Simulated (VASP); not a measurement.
Set up this calculation in VASP 6.6.1, as the native input.

- Task: single point
- Functional: PBE
- Dispersion: D3(BJ)
- Potentials or basis: VASP PAW PBE potentials, release 64 (Sn_d, O)
- Cutoff: 520 eV
- k mesh: 7 × 7 × 1
- Occupations: gaussian, width 0.05 eV
- Spin: no spin polarisation
- Dipole correction: yes
- Further INCAR settings: ALGO = Normal; EDIFF = 1e-06; NBANDS = 50; NELMDL = -8

The structure of SnO lies in POSCAR:

```
SnO
1.0
    3.8201528543      0.0002954551      0.0000000000
   -0.0003145191      3.8201528528      0.0000000000
    0.0000000000      0.0000000000     22.2260743460
Sn O
4 4
Direct
    0.9999452911      0.9999452911      0.2024649036
    0.4999452911      0.4999452911      0.3087831466
    0.4999452911      0.4999452911      0.4820031197
    0.9999452911      0.9999452911      0.5883213627
    0.9999461074      0.4999461074      0.2556240251
    0.4999461074      0.9999461074      0.2556240251
    0.4999444748      0.9999444748      0.5351622412
    0.9999444748      0.4999444748      0.5351622412
```

The input as run:

INCAR

```
  PREC = Accurate
  ENCUT = 520
  EDIFF = 1E-6
  ISMEAR = 0
  SIGMA = 0.05
  LREAL = F
  LASPH = T
  NELM = 120
  ALGO = Normal
  ISIF = 2
  LWAVE = F
  LCHARG = T
  LDIPOL = T
  IDIPOL = 3
  DIPOL = 0.5 0.5 0.395
  GGA = PE
  IVDW = 12
  LELF = T
  LVHAR = T
  LVACPOTAV = T
  NBANDS = 50
  GGA_COMPAT = F
  NELMDL = -8
```

KPOINTS

```
regular mesh
0
Gamma
  7 7 1
```

Potentials or basis: VASP PAW PBE potentials, release 64 (Sn_d, O).

Command:

```sh
$ cat potpaw_PBE.64/Sn_d/POTCAR potpaw_PBE.64/O/POTCAR > POTCAR
$ mpirun -np 1 vasp_std > vasp.out
```

Results of the run:

The largest force is 0.199 eV/Å. The band gap on the k mesh is 2.05 eV (least direct gap 2.27 eV). The dispersion energy per atom is -0.158 eV.

Caveat: spin-orbit coupling is left out, which moves the levels of the heavy elements.

It took 8.6 min on 1 thread of Oxide Virtual Turin-like Processor (shared host), peak memory 0.37 GiB.
